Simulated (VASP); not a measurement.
# Al10Ni4Pd4RuPt in VASP: a series of runs

Al10Ni4Pd4RuPt is run at these levels: PBE; tasks: single point, relaxation of cell and atoms.

All numbers are computed with VASP 6.6.1; they aren't measurements. Logs are shortened: lines on timing, memory, paths and dates and some standing lists are left out, and cuts for length are marked.

## (1) The cell of the first run

The structure is monoclinic, space group Pm (No. 6). The conventional cell has a = 6.708 Å, b = 5.957 Å, c = 6.777 Å, α = 90.00°, β = 90.68°, γ = 90.00°. Al (site symmetry 1) has 3 Ni at 2.49 to 2.54 Å and 1 Ru at 2.58 Å and 4 Pd at 2.62 to 2.70 Å and 6 Al at 2.91 to 3.23 Å within 3.3 Å. Al (site symmetry 1) has 4 Ni at 2.49 to 2.58 Å and 3 Pd at 2.58 to 2.79 Å and 1 Pt at 2.60 Å and 6 Al at 2.83 to 3.23 Å within 3.3 Å. Within 3.3 Å of Al (site symmetry 1) lie 3 Ni at 2.50 to 2.54 Å and 1 Ru at 2.60 Å and 3 Pd at 2.64 to 2.67 Å and 1 Pt at 2.67 Å and 6 Al at 2.84 to 3.22 Å. Al (site symmetry 1) has 2 Ni at 2.51 to 2.57 Å and 1 Ru at 2.57 Å and 1 Pt at 2.58 Å and 4 Pd at 2.60 to 2.77 Å and 6 Al at 2.81 to 3.22 Å within 3.3 Å. Within 3.3 Å of Al (site symmetry 1) lie 4 Ni at 2.48 to 2.65 Å and 1 Ru at 2.59 Å and 2 Pd at 2.61 to 2.68 Å and 1 Pt at 2.70 Å and 6 Al at 2.83 to 3.13 Å. Within 3.3 Å of Ni (site symmetry m) lie 8 Al at 2.51 to 2.65 Å and 3 Pd at 2.85 to 2.98 Å and 1 Ru at 3.01 Å and 2 Ni at 3.10 to 3.12 Å. Ni (site symmetry m) has 8 Al at 2.48 to 2.54 Å and 1 Ru at 2.95 Å and 4 Ni at 2.98 to 3.10 Å and 1 Pd at 3.14 Å within 3.3 Å. Within 3.4 Å of Ni (site symmetry m) lie 8 Al at 2.54 to 2.64 Å and 3 Pd at 2.94 to 3.03 Å and 2 Ni at 2.98 Å and 1 Pt at 3.03 Å.

## (2) Single point, PBE

INCAR

```
SYSTEM = Al10Ni4Pd4RuPt
  PREC = Accurate
  ENCUT = 600
  EDIFF = 1E-6
  ISMEAR = 0
  SIGMA = 0.1
  LREAL = .FALSE.
  LASPH = .TRUE.
  NELM = 120
  ALGO = Normal
  ISIF = 2
  LWAVE = .FALSE.
  LCHARG = .TRUE.
  GGA = PE
  LELF = .TRUE.
  LVHAR = .TRUE.
  NBANDS = 83
  ISYM = 0
  GGA_COMPAT = .FALSE.
```

KPOINTS

```
Automatic mesh
0
G
  4 3 3
  0 0 0
```

POSCAR

```
Al10Ni4Pd4RuPt
1.0
    0.0000005309     -5.9572323500      0.0000015244
    5.9822880079      0.0000004548      3.0357536013
   -2.9953628032      0.0000018940      6.0795933784
Al Ni Ru Pd Pt
10 4 1 4 1
Direct
    0.2577591571      0.2957334271      0.0880889539
    0.2642375794      0.4960594735      0.5188972543
    0.2618281512      0.6879378042      0.8899020080
    0.7456960996      0.2957337215      0.0880886396
    0.7392176261      0.4960594388      0.5188975964
    0.7416268453      0.6879374468      0.8899020112
    0.2660951089      0.9125178459      0.3064771741
    0.2644574094      0.1048928162      0.6963991997
    0.7373602596      0.9125178397      0.3064771469
    0.7389975953      0.1048927132      0.6963990762
    0.5017276819      0.2120437900      0.3826900201
    0.5017275317      0.3878362803      0.8032517934
    0.0017278135      0.4006712271      0.8050763621
    0.5017273788      0.8040452114      0.6075825016
    0.5017276519      0.9916920863      0.9976602384
    0.0017273007      0.9914916239     -0.0020191404
    0.0017275961      0.2127430478      0.4069627552
    0.5017276580      0.6023899883      0.2126416089
    0.0017276632      0.5939794421      0.1915513103
    0.0017275554      0.7972561520      0.5872042924
```

Potentials or basis: VASP PAW PBE potentials, release 64 (Al, Ni, Ru_pv, Pd, Pt).

Run with:

```bash
> cat potpaw_PBE.64/Al/POTCAR potpaw_PBE.64/Ni/POTCAR potpaw_PBE.64/Ru_pv/POTCAR potpaw_PBE.64/Pd/POTCAR potpaw_PBE.64/Pt/POTCAR > POTCAR
> mpirun -np 1 vasp_std > vasp.out
```

OUTCAR:

```text
SYSTEM = Al10Ni4Pd4RuPt
   PREC = Accurate
   ENCUT = 600
   EDIFF = 1E-6
   ISMEAR = 0
   LREAL = .FALSE.
   LASPH = .TRUE.
   NELM = 120
   ISIF = 2
   GGA = PE
   ISYM = 0

 ion  position               nearest neighbor table
   1  0.258  0.296  0.088-  12 2.49  11 2.53  13 2.54  15 2.58  19 2.62  16 2.63  18 2.66  17 2.70
                             4 2.91   3 2.94   7 2.95   8 2.96   4 3.05   2 3.23
   2  0.264  0.496  0.519-  12 2.49  11 2.55  13 2.57  14 2.58  17 2.58  20 2.60  18 2.60  19 2.79
                             5 2.83   3 2.84   8 2.87   5 3.13   7 3.13   1 3.23
   3  0.262  0.688  0.890-  14 2.50  12 2.54  13 2.54  15 2.60  19 2.64  20 2.67  16 2.67  18 2.67
                             2 2.84   6 2.86   1 2.94   8 3.08   6 3.10   7 3.22
   4  0.746  0.296  0.088-  12 2.49  11 2.53  13 2.54  15 2.58  19 2.62  16 2.63  18 2.66  17 2.70
                             1 2.91   6 2.94   9 2.95  10 2.96   1 3.05   5 3.23
   5  0.739  0.496  0.519-  12 2.49  11 2.55  13 2.57  14 2.58  17 2.58  20 2.60  18 2.60  19 2.79
                             2 2.83   6 2.84  10 2.87   2 3.13   9 3.13   4 3.23
   6  0.742  0.688  0.890-  14 2.51  12 2.54  13 2.54  15 2.60  19 2.64  20 2.67  16 2.67  18 2.67
                             5 2.84   3 2.86   4 2.94  10 3.08   3 3.10   9 3.22
   7  0.266  0.913  0.306-  11 2.51  15 2.57  14 2.57  20 2.58  18 2.60  17 2.65  16 2.67  19 2.77
                             9 2.81   1 2.95   8 2.95   2 3.13   9 3.15   3 3.22
   8  0.264  0.105  0.696-  12 2.48  14 2.54  15 2.59  17 2.61  13 2.64  11 2.65  16 2.68  20 2.70
                            10 2.83   2 2.87   7 2.95   1 2.96   3 3.08  10 3.13
   9  0.737  0.913  0.306-  11 2.51  15 2.57  14 2.57  20 2.58  18 2.60  17 2.65  16 2.67  19 2.77
                             7 2.81   4 2.95  10 2.95   5 3.13   7 3.15   6 3.22
  10  0.739  0.105  0.696-  12 2.48  14 2.54  15 2.59  17 2.61  13 2.64  11 2.65  16 2.68  20 2.70
                             8 2.83   5 2.87   9 2.95   4 2.96   6 3.08   8 3.13
  11  0.502  0.212  0.383-   9 2.51   7 2.51   1 2.53   4 2.53   2 2.55   5 2.55  10 2.65   8 2.65
                            18 2.85  17 2.98  17 2.98  15 3.01
  12  0.502  0.388  0.803-   8 2.48  10 2.48   4 2.49   1 2.49   5 2.49   2 2.49   6 2.54   3 2.54
                            15 2.95  13 2.98  13 2.98  14 3.08  18 3.14
  13  0.002  0.401  0.805-   4 2.54   1 2.54   3 2.54   6 2.54   5 2.57   2 2.57   8 2.64  10 2.64
                            19 2.94  12 2.98  12 2.98  17 2.99  16 3.03  20 3.03
  14  0.502  0.804  0.608-   3 2.50   6 2.51   8 2.54  10 2.54   7 2.57   9 2.57   2 2.58   5 2.58
                            15 2.94  20 2.98  20 2.98  18 3.01  12 3.08
  15  0.502  0.992  0.998-   9 2.57   7 2.57   1 2.58   4 2.58  10 2.59   8 2.59   3 2.60   6 2.60
                            14 2.94  12 2.95  18 2.98  16 2.98  16 2.98  11 3.01
  16  0.002  0.991  0.998-   4 2.63   1 2.63   9 2.67   7 2.67   3 2.67   6 2.67  10 2.68   8 2.68
                            19 2.96  15 2.98  15 2.98  13 3.03  20 3.09  17 3.16
  17  0.002  0.213  0.407-   2 2.58   5 2.58   8 2.61  10 2.61   9 2.65   7 2.65   1 2.70   4 2.70
                            19 2.93  11 2.98  11 2.98  13 2.99  20 3.03  16 3.16
  18  0.502  0.602  0.213-   7 2.60   9 2.60   2 2.60   5 2.60   4 2.66   1 2.66   6 2.67   3 2.67
                            11 2.85  15 2.98  19 2.98  19 2.98  14 3.01  12 3.14
  19  0.002  0.594  0.192-   4 2.62   1 2.62   3 2.64   6 2.64   9 2.77   7 2.77   2 2.79   5 2.79
                            17 2.93  13 2.94  16 2.96  18 2.98  18 2.98  20 3.02
[... 155 lines left out ...]
   GGA     = PE    functional components
   LHFCALC =     F    Hartree Fock is set to
   AEXX    =    0.0000 exact exchange contribution
   IVDW    =     0    specifies the selected vdW correction
   LEPSILON=     F    determine dielectric tensor
   LRPA    =     F    only Hartree local field effects (RPA)
 non-spin polarized calculation
 Gauss-broadening in eV      SIGMA  =   0.10
  energy-cutoff  :      600.00
  volume of cell :      270.83
 maximum number of plane-waves:      9068
 NGX is ok and might be reduce to    48

 number of electron     133.9999981 magnetization

 Free energy of the ion-electron system (eV)
  ---------------------------------------------------
  ext. energy  EPLUGINS =         0.00000000
  ---------------------------------------------------
  free energy    TOTEN  =      -110.76634040 eV

  energy without entropy =     -110.72150361  energy(sigma->0) =     -110.74392200

 E-fermi :  10.2057     XC(G=0): -12.0193

 val. band max:       10.1953015768   @ k =   0.0000   0.3333   0.3333
 cond. band min:      10.2167614134   @ k =   0.2500   0.0000   0.3333
 fundamental gap:      0.0214598365
 Fermi energy:        10.2056962778

 k-point     1 :       0.0000    0.0000    0.0000
  band No.  band energies     occupation
      1     -32.1830      2.00000
      2     -32.1579      2.00000
      3     -32.1463      2.00000
      4      -0.5427      2.00000
      5       2.3879      2.00000
      6       2.4375      2.00000
[... 1547 lines left out ...]
     78      13.3330      0.00000
     79      13.5174      0.00000
 [bands above 79 left out]

------------------------ aborting loop because EDIFF is reached ----------------------------------------

  FORCE on cell =-STRESS in cart. coord.  units (eV):
  Direction    XX          YY          ZZ          XY          YZ          ZX
  --------------------------------------------------------------------------------------
  -------------------------------------------------------------------------------------
  Total       -0.0542509     -0.0217244     -0.1126052      0.0000147      0.0000020     -0.0048793
  in kB       -0.3209329     -0.1285153     -0.6661405      0.0000870      0.0000119     -0.0288645
  external PRESSURE =      -0.3718629 kB  Pullay stress =       0.0000000 kB

 VOLUME and BASIS-vectors are now :
 -----------------------------------------------------------------------------
  energy-cutoff  :      600.00
  volume of cell :      270.83
      direct lattice vectors                 reciprocal lattice vectors
     0.000000531 -5.957232350  0.000001524    -0.000000011 -0.167863186  0.000000047
     5.982288008  0.000000455  3.035753601     0.133725999  0.000000029  0.065885637
    -2.995362803  0.000001894  6.079593378    -0.066774068  0.000000028  0.131585682

 POSITION                                       TOTAL-FORCE (eV/Angst)
 -----------------------------------------------------------------------------------
      1.50530     -1.53553      1.43332         0.004012      0.001479      0.002009
      1.41329     -1.57412      4.66060         0.004550      0.003141      0.001556
      1.44986     -1.55977      7.49865         0.003948      0.002317     -0.007355
      1.50531     -4.44228      1.43332         0.003995     -0.001406      0.002014
      1.41328     -4.40369      4.66060         0.004558     -0.003059      0.001545
      1.44986     -4.41804      7.49865         0.003962     -0.002236     -0.007351
[... 12 lines left out ...]
      2.97959     -0.01029      2.96773        -0.001980      0.000013      0.003506
      3.01053     -0.01029      5.99024         0.011754      0.000050      0.006850
 -----------------------------------------------------------------------------------
    total drift:                               -0.000046     -0.000779     -0.000422

  FREE ENERGIE OF THE ION-ELECTRON SYSTEM (eV)
  ---------------------------------------------------
  free  energy   TOTEN  =      -110.7663403970 eV

  energy  without entropy=     -110.7215036104  energy(sigma->0) =     -110.74392200
```

Wall time 22 min (1 thread of Oxide Virtual Turin-like, shared host); peak memory 0.66 GiB.

Results:

```
Free energy            : -110.7663 eV
Pressure               : 0.0 GPa
Largest force          : 0.014 eV/Å
Band gap on the k mesh : zero (bands 67 and 68 overlap by 0.68 eV)
```

Forces on the atoms (eV/Å):
```
Al   0.004  0.001  0.002
Al   0.005  0.003  0.002
Al   0.004  0.002 -0.007
Al   0.004 -0.001  0.002
Al   0.005 -0.003  0.002
Al   0.004 -0.002 -0.007
Al  -0.005  0.010 -0.001
Al  -0.007  0.003 -0.005
Al  -0.005 -0.010 -0.001
Al  -0.007 -0.003 -0.005
Ni   0.003  0.000  0.007
Ni   0.002  0.000  0.011
Ni  -0.003  0.000 -0.001
Ni  -0.001  0.000 -0.002
Ru  -0.005  0.000 -0.002
Pd  -0.001  0.000  0.002
Pd  -0.005  0.000  0.001
Pd   0.000  0.000 -0.006
Pd  -0.002  0.000  0.004
Pt   0.012  0.000  0.007
```

Caveat: spin-orbit coupling is left out, which moves the levels of the heavy elements. Spin polarisation is off, so any magnetic state and its effect on volume and gap are missing.

## (3) Relaxation of cell and atoms, PBE, collinear spin, ferromagnetic start

This run uses another cell than the first one, of 12.67 Å³/atom.

INCAR

```
SYSTEM = Al10Ni4Pd4RuPt
PREC     = Accurate       ! precision mode
ENCUT    = 600            ! plane-wave cutoff, eV
EDIFF    = 1E-7           ! SCF threshold, eV
ISMEAR   = 0              ! smearing method
SIGMA    = 0.1            ! smearing width, eV
LREAL    = Auto         
LASPH    = .TRUE.         ! aspherical terms in the spheres
NELM     = 150            ! most SCF steps
ALGO     = Normal         ! electronic algorithm
ISIF     = 3              ! what is computed and relaxed
LWAVE    = .FALSE.        ! write WAVECAR
LCHARG   = .FALSE.        ! write CHGCAR
ISPIN    = 2              ! spin polarisation
MAGMOM   = 0 0 0 0 0 0 0 0 0 0 2 2 2 2 0 0 0 0 0 0 ! initial moments
LORBIT   = 11             ! projections on sites
LMAXMIX  = 4              ! l up to which the mixer works
GGA      = PE             ! functional
IBRION   = 2              ! ionic algorithm
NSW      = 70             ! ionic steps
EDIFFG   = -0.04          ! ionic threshold
ISYM     = 0
```

KPOINTS

```
Automatic mesh
0
Gamma
  2 2 2
  0.5 0.5 0.5
```

POSCAR

```
Al10Ni4Pd4RuPt
1.0
    0.0000000000     -5.8751163400      0.0000000000
    5.8751163400      0.0000000000      2.9375581700
   -2.9375581700      0.0000000000      5.8751163400
Al Ni Ru Pd Pt
10 4 1 4 1
Direct
    0.2500745359      0.3019188512      0.0988299561
    0.2480801496      0.5009075104      0.5009694493
    0.2479685389      0.7013598933      0.9020883052
    0.7487430642      0.3002525806      0.1003712423
    0.7546144182      0.4983103341      0.5019673896
    0.7502600014      0.7032600594      0.9040879110
    0.2502448333      0.8979122049      0.2994393832
    0.2530566850      0.0962404912      0.6993046235
    0.7456143678      0.9004708555      0.2984933899
    0.7457161430      0.1024729867      0.7025937744
    0.5018256980      0.2058403235      0.3999156323
    0.0025862029      0.2040411735      0.3960763704
    0.9982806926      0.6017107125      0.2073394771
    0.0007893385      0.8012907144      0.6004435585
    0.9957793134      0.0011030499      0.0024345288
    0.5056353055      0.4044786376      0.8020089945
    0.0019081080      0.4024278980      0.7989325037
    0.4987080951      0.6040820478      0.1976130860
    0.4976318873      0.8057824846      0.6013080238
    0.4996595801      0.9964093589      0.9945671568
```

Potentials or basis: VASP PAW PBE potentials, release 64 (Al, Ni, Ru_pv, Pd, Pt).

Run with:

```bash
> cat potpaw_PBE.64/Al/POTCAR potpaw_PBE.64/Ni/POTCAR potpaw_PBE.64/Ru_pv/POTCAR potpaw_PBE.64/Pd/POTCAR potpaw_PBE.64/Pt/POTCAR > POTCAR
> mpirun -np 1 vasp_std > vasp.out
```

Run time: 2.6 h. Hardware: 1 thread of Oxide Virtual Turin-like, shared host; peak memory 0.58 GiB.

Results (log left out):

```
Free energy                                           : -110.7921 eV
Relaxed volume                                        : 13.48 Å³/atom
Relaxed cell                                          : a = 5.902 Å, b = 6.793 Å, c = 6.727 Å, α = 90.65°, β = 90.00°, γ = 90.01°
Space group after relaxing (to 0.1 Å)                 : Pm (No. 6)
Energy gained by relaxing                             : 65.9 meV/atom
Ionic steps                                           : 15
Pressure after relaxing                               : 0.0 GPa
Largest force after relaxing                          : 0.039 eV/Å
Net moment                                            : 0.00 μB per cell
Valence electrons inside the program's atomic spheres : Al 0.76, 0.77 (each value once); Ni 9.35, 9.42, 9.34 (each value once); Ru 12.78; Pd 9.68, 9.75, 9.76 (each value once); Pt 9.54
```

Forces on the atoms (eV/Å):
```
Al   0.001  0.017  0.016
Al  -0.010 -0.011 -0.025
Al   0.015  0.001  0.008
Al  -0.003 -0.019  0.019
Al  -0.008  0.002 -0.021
Al   0.012  0.000  0.002
Al   0.001 -0.001  0.007
Al  -0.006  0.020 -0.010
Al   0.000  0.009  0.019
Al  -0.006 -0.015 -0.008
Ni  -0.006 -0.006 -0.012
Ni  -0.025 -0.006 -0.005
Ni  -0.024  0.004  0.004
Ni   0.027  0.003 -0.014
Ru   0.014 -0.007  0.032
Pd  -0.001 -0.007  0.004
Pd   0.011 -0.001 -0.038
Pd   0.003  0.005 -0.010
Pd   0.006 -0.002  0.029
Pt   0.001  0.015  0.003
```

Stress tensor (GPa, compression positive):
```
-0.08 -0.01 -0.02
-0.01 -0.05 -0.01
-0.02 -0.01  0.03
```

The path:
```csv
step,energy change (eV),largest force (eV/Å),pressure (GPa),volume (Å³)
1,0.0000,1.6365,13.32,253.49
2,-0.2337,0.3062,-11.63,294.14
3,-1.0102,0.7064,-1.94,273.82
4,-1.0105,0.7206,-1.69,273.41
5,-1.1990,0.3893,-0.51,270.79
6,-1.2569,0.2521,0.83,268.36
7,-1.2789,0.2163,-0.62,270.65
8,-1.2794,0.2115,-0.85,271.03
9,-1.2990,0.1544,-0.24,270.01
10,-1.3048,0.1556,0.30,269.13
11,-1.3127,0.0982,-0.07,269.74
12,-1.3144,0.0875,-0.34,270.20
13,-1.3170,0.0718,0.27,269.20
14,-1.3170,0.0698,0.22,269.30
15,-1.3187,0.0392,-0.03,269.67
```

Final structure:
```xyz
20
Lattice="-0.0005 -5.9022 -0.0001 6.0929 0.0006 3.0036 -3.0424 -0.0002 5.9992" Properties=species:S:1:pos:R:3 pbc="T T T"
Al    1.5023   -1.4429    1.5955
Al    1.5208   -1.4100    4.4292
Al    1.5430   -1.4185    7.5431
Al    1.5030   -4.4572    1.5949
Al    1.5200   -4.4879    4.4289
Al    1.5429   -4.4822    7.5434
Al    4.6143   -1.4185    4.5695
Al   -1.5206   -1.4471    4.4037
Al    4.6134   -4.4828    4.5679
Al   -1.5208   -4.4542    4.4029
Ni    0.0036   -2.9492    3.0391
Ni    0.0341   -5.9000    2.9655
Ni    3.1437    0.0001    3.0949
Ni    2.9650   -5.9015    6.0118
Ru   -3.0056   -5.9021    5.9992
Pd    0.0254   -2.9480    5.9752
Pd   -0.0276   -5.9001    5.9844
Pd    3.0653   -2.9508    3.0152
Pd    2.9963   -2.9499    5.9603
Pt    0.0456   -2.9522    0.0426
```

Levels at points of the mesh, in eV from the Fermi level:
Spin up:
| k point | band 64 | band 65 | band 66 | band 67 | band 68 | band 69 | band 70 | band 71 |
| --- | --- | --- | --- | --- | --- | --- | --- | --- |
| (0.25, 0.25, 0.25) | -0.53 | -0.42 | -0.33 | -0.11 | 0.12 | 0.21 | 1.03 | 1.22 |
Spin down:
| k point | band 63 | band 64 | band 65 | band 66 | band 67 | band 68 | band 69 | band 70 | band 71 | band 72 |
| --- | --- | --- | --- | --- | --- | --- | --- | --- | --- | --- |
| (0.25, 0.25, 0.25) | -0.67 | -0.53 | -0.42 | -0.33 | -0.11 | 0.12 | 0.21 | 1.03 | 1.22 | 1.66 |

Caveat: the k points lie up to 0.53 Å⁻¹ apart in the final cell; the moments typed at the start vanished in this run; spin-orbit coupling is left out, which moves the levels of the heavy elements.

The gap in the log of VASP goes by the Fermi energy; the results here count the filled bands.